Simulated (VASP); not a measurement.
# GaSb in VASP: a series of runs, part 2 of 2

VASP 6.6.1. The steps go on from the part before.

## 3. Single point, PBE (uniaxial x strain +4.0%)

Input file INCAR:

```
  PREC = Accurate
  ENCUT = 520
  EDIFF = 1E-7
  ISMEAR = -1
  SIGMA = 0.02
  LREAL = F
  LASPH = T
  NELM = 80
  ALGO = Normal
  ISIF = 2
  LWAVE = F
  LCHARG = T
  GGA = PE
  LELF = T
  LVHAR = T
  NBANDS = 16
```

Input file KPOINTS:

```
regular mesh
0
Gamma
  8 8 8
```

Input file POSCAR:

```
GaSb
1.0
    0.0000000000      3.0658788000      3.0658788000
    3.1885139520      0.0000000000      3.0658788000
    3.1885139520      3.0658788000      0.0000000000
Ga Sb
1 1
Direct
    0.0000000000      0.0000000000      0.0000000000
    0.2500000000      0.2500000000      0.2500000000
```

Potentials or basis: VASP PAW PBE potentials, release 64 (Ga_d, Sb).

The run is started by

```sh
cat potpaw_PBE.64/Ga_d/POTCAR potpaw_PBE.64/Sb/POTCAR > POTCAR
mpirun -np 1 vasp_std > vasp.out
```

OUTCAR:

```text
PREC = Accurate
   ENCUT = 520
   EDIFF = 1E-7
   ISMEAR = -1
   LREAL = F
   LASPH = T
   NELM = 80
   ISIF = 2
   GGA = PE

 ion  position               nearest neighbor table
   1  0.000  0.000  0.000-   2 2.69   2 2.69   2 2.69   2 2.69
   2  0.250  0.250  0.250-   1 2.69   1 2.69   1 2.69   1 2.69

  LATTYP: Found a body centered tetragonal cell.
 ALAT       =     4.3358073796
 C/A-ratio  =     1.4707821049

  Lattice vectors:

 A1 = (   3.1885139520,   0.0000000000,   3.0658788000)
 A2 = (   3.1885139520,   0.0000000000,  -3.0658788000)
 A3 = (  -3.1885139520,   3.0658788000,   0.0000000000)

Analysis of symmetry for initial positions (statically):
=====================================================================
 Subroutine PRICEL returns:
 Original cell was already a primitive cell.

 Routine SETGRP: Setting up the symmetry group for a
 body centered tetragonal supercell.

[... 161 lines left out ...]
  free energy    TOTEN  =        -7.35826207 eV

  energy without entropy =       -7.35815353  energy(sigma->0) =       -7.35820780

 E-fermi :   4.4896     XC(G=0):  -8.8903

 val. band max:        4.4896009558   @ k =   0.0000   0.0000   0.0000
 cond. band min:       4.7057581208   @ k =   0.5000   0.0000   0.0000
 fundamental gap:      0.2161571650
 Fermi energy:         4.4896035621

 k-point     1 :       0.0000    0.0000    0.0000
  band No.  band energies     occupation
      1     -10.5418      2.00000
      2     -10.5363      2.00000
      3     -10.5362      2.00000
      4     -10.4980      2.00000
      5     -10.4928      2.00000
      6      -6.7502      2.00000
[... 433 lines left out ...]
      3     -10.5296      2.00000
      4     -10.4997      2.00000
      5     -10.4921      2.00000
      6      -5.8466      2.00000
[... 8 lines left out ...]
     15      12.2304      0.00000
     16      13.6663      0.00000

 [... further k-points ...]

------------------------ aborting loop because EDIFF is reached ----------------------------------------

  FORCE on cell =-STRESS in cart. coord.  units (eV):
  Direction    XX          YY          ZZ          XY          YZ          ZX
  --------------------------------------------------------------------------------------
  -------------------------------------------------------------------------------------
  Total       -0.3976241      0.2558867      0.2558867      0.0000000      0.0000000     -0.0000000
  in kB      -10.6280832      6.8395901      6.8395901      0.0000000      0.0000000     -0.0000000
  external PRESSURE =       1.0170323 kB  Pullay stress =       0.0000000 kB

 VOLUME and BASIS-vectors are now :
 -----------------------------------------------------------------------------
  energy-cutoff  :      520.00
  volume of cell :       59.94
      direct lattice vectors                 reciprocal lattice vectors
     0.000000000  3.065878800  3.065878800    -0.156812863  0.163085377  0.163085377
     3.188513952  0.000000000  3.065878800     0.156812863 -0.163085377  0.163085377
     3.188513952  3.065878800  0.000000000     0.156812863  0.163085377 -0.163085377

 POSITION                                       TOTAL-FORCE (eV/Angst)
 -----------------------------------------------------------------------------------
      0.00000      0.00000      0.00000        -0.000000      0.000000      0.000000
      1.59426      1.53294      1.53294         0.000000     -0.000000     -0.000000
 -----------------------------------------------------------------------------------
    total drift:                               -0.000004      0.000005      0.000005

  FREE ENERGIE OF THE ION-ELECTRON SYSTEM (eV)
  ---------------------------------------------------
  free  energy   TOTEN  =        -7.3582620682 eV

  energy  without entropy=       -7.3581535333  energy(sigma->0) =       -7.35820780
```

OSZICAR:

```text
N       E                     dE             d eps       ncg     rms          rms(c)
DAV:   1     0.821323716347E+02    0.82132E+02   -0.85782E+03  1896   0.139E+03
DAV:   2    -0.117859807545E+01   -0.83311E+02   -0.80105E+02  2216   0.295E+02
DAV:   3    -0.729694504636E+01   -0.61183E+01   -0.61045E+01  2296   0.644E+01
DAV:   4    -0.740421567625E+01   -0.10727E+00   -0.10726E+00  2368   0.950E+00
DAV:   5    -0.740674907203E+01   -0.25334E-02   -0.25334E-02  2456   0.129E+00    0.300E+00
DAV:   6    -0.736758257756E+01    0.39166E-01   -0.62078E-02  2688   0.377E+00    0.179E+00
DAV:   7    -0.735675177302E+01    0.10831E-01   -0.34572E-02  2264   0.148E+00    0.343E-01
DAV:   8    -0.735771787492E+01   -0.96610E-03   -0.42651E-03  2512   0.729E-01    0.732E-02
DAV:   9    -0.735819479612E+01   -0.47692E-03   -0.63662E-04  2288   0.199E-01    0.302E-02
DAV:  10    -0.735824704950E+01   -0.52253E-04   -0.55125E-05  2456   0.426E-02    0.894E-03
DAV:  11    -0.735826118137E+01   -0.14132E-04   -0.21057E-05  2240   0.327E-02    0.562E-03
DAV:  12    -0.735826227055E+01   -0.10892E-05   -0.18347E-06  2480   0.816E-03    0.160E-03
DAV:  13    -0.735826203007E+01    0.24049E-06   -0.79675E-08  1768   0.299E-03    0.139E-04
DAV:  14    -0.735826206823E+01   -0.38169E-07   -0.18509E-08  1712   0.124E-03
   1 F= -.73582621E+01 E0= -.73582078E+01  d E =-.108535E-03
```

Run time: 63 s. Hardware: 1 thread of AMD EPYC 7R43 (Zen 3), shared host; peak memory 0.19 GiB.

Results:

```yaml
Free_energy: -7.3583 eV
Pressure: 0.1 GPa
Band_gap_on_the_k_mesh: zero (filled and empty bands touch)
```

Caveat: the cell differs from its parent crystal (uniaxial x strain +4.0%); spin-orbit coupling is left out, which moves the levels of the heavy elements.

## 4. Single point, PBE (strain along [111] +4.0%)

Input file INCAR:

```
PREC = Accurate
ENCUT = 520
EDIFF = 1E-6
ISMEAR = -1
SIGMA = 0.02
LREAL = False
LASPH = True
NELM = 80
ALGO = Normal
ISIF = 2
LWAVE = False
LCHARG = False
GGA = PE
NBANDS = 16
```

Input file KPOINTS:

```
Automatic mesh
0
Gamma
  8 8 8
```

Input file POSCAR:

```
GaSb
1.0
    0.0817567680      3.1476355680      3.1476355680
    3.1476355680      0.0817567680      3.1476355680
    3.1476355680      3.1476355680      0.0817567680
Ga Sb
1 1
Direct
    0.0014451482      0.0014451482      0.0014451482
    0.2485548518      0.2485548518      0.2485548518
```

The run is started by

```sh
cat potpaw_PBE.64/Ga_d/POTCAR potpaw_PBE.64/Sb/POTCAR > POTCAR
mpirun -np 1 vasp_std > vasp.out
```

It took 59 s on 1 thread of AMD EPYC 7R43 (Zen 3), shared host; peak memory 0.2 GiB.

It converged, with:

```
Free energy            : -7.3524 eV
Pressure               : 0.1 GPa
Largest force          : 0.032 eV/Å
Band gap on the k mesh : zero (filled and empty bands touch)
```

Forces in eV/Å, atoms in the order of the input:
```
Ga   0.018  0.018  0.018
Sb  -0.018 -0.018 -0.018
```

Stress tensor (GPa, compression positive):
```
 0.13 -1.01 -1.01
-1.01  0.13 -1.01
-1.01 -1.01  0.13
```

Levels at points of the mesh, in eV from the Fermi level:
```tsv
k point	band 7	band 8	band 9	band 10	band 11	band 12
(0.00, 0.00, 0.00)	-0.48	-0.20	0.00	0.00	2.53	2.82
(0.50, 0.00, 0.00)	-6.23	-1.28	-1.16	0.11	3.55	3.69
(0.50, 0.50, 0.00)	-6.69	-2.62	-2.38	0.80	1.31	8.21
(0.50, 0.50, 0.50)	-6.25	-1.00	-1.00	0.55	3.79	3.79
```

Caveat: the cell differs from its parent crystal (strain along [111] +4.0%); spin-orbit coupling is left out, which moves the levels of the heavy elements.

## 5. Summary

| cell | gap on the mesh (eV) | pressure (GPa) |
| --- | --- | --- |
| a = 4.338, b = 4.338, c = 4.357 Å, angles 59.9, 59.9, 60.3°, 2 atoms | 0.05 | 1.7 |
| a = 4.336, b = 4.423, c = 4.423 Å, angles 58.7, 60.7, 60.7°, 2 atoms | none | 0.1 |
| a = 4.452 Å, angles 58.3°, 2 atoms | none | 0.1 |

Alike in all rows: task single point; level PBE; potentials or basis VASP PAW PBE potentials, release 64 (Ga_d, Sb); no spin polarisation; k mesh 8 × 8 × 8; cutoff (eV) 520; smearing fermi-dirac 0.02 eV.

Caveats: spin-orbit coupling is left out, which moves the levels of the heavy elements.

Absolute energies hang on the potentials; compare differences alone.
